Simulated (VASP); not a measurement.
Crystal: ScPd.

```
Sc Pd
1.0
     3.28300    0.00000    0.00000
     0.00000    3.28300    0.00000
     0.00000    0.00000    3.28300
Sc Pd
1 1
Cartesian
  1.6415 1.6415 1.6415
  0.0000 0.0000 0.0000
```

```yaml
Program: VASP 6.6.1
Task: relaxation of cell and atoms
Functional: LDA
Potentials_or_basis: VASP PAW LDA potentials, release 64 (Sc_sv, Pd)
Cutoff: 500 eV
k_mesh: 12 × 12 × 12
Occupations: fermi-dirac, width 0.1 eV
Spin: no spin polarisation
```

At the start: pressure -5.4 GPa; volume 17.69 Å³/atom.

Problem. Where does the relaxation end?

Solution. Over 6 steps the energy falls by 13.4 meV/atom and the volume is 16.93 Å³/atom (-4.3 %); space group Pm-3m (No. 221, to 0.1 Å) before and after.

The path:
| step | energy change (eV) | largest force (eV/Å) | pressure (GPa) | volume (Å³) |
| --- | --- | --- | --- | --- |
| 1 | 0.0000 | 0.0000 | -5.39 | 35.38 |
| 2 | 0.0004 | 0.0000 | 6.36 | 32.43 |
| 3 | -0.0268 | 0.0000 | -0.03 | 33.86 |
| 4 | -0.0268 | 0.0000 | 0.08 | 33.83 |
| 5 | -0.0268 | 0.0000 | -0.08 | 33.87 |
| 6 | -0.0268 | 0.0000 | 0.00 | 33.85 |

Final structure:
```xyz
2
Lattice="3.2350 0.0000 0.0000 0.0000 3.2350 0.0000 0.0000 0.0000 3.2350" Properties=species:S:1:pos:R:3 pbc="T T T"
Sc    1.6175    1.6175    1.6175
Pd    0.0000    0.0000    0.0000
```

Timing: the LDA cell relaxation behind this (2 atoms in its input) needed 2.9 min on one MPI rank of AMD EPYC (Zen 3). Command: `mpirun -np 1 vasp_std > vasp.out`. The host was shared, so the time is rough.
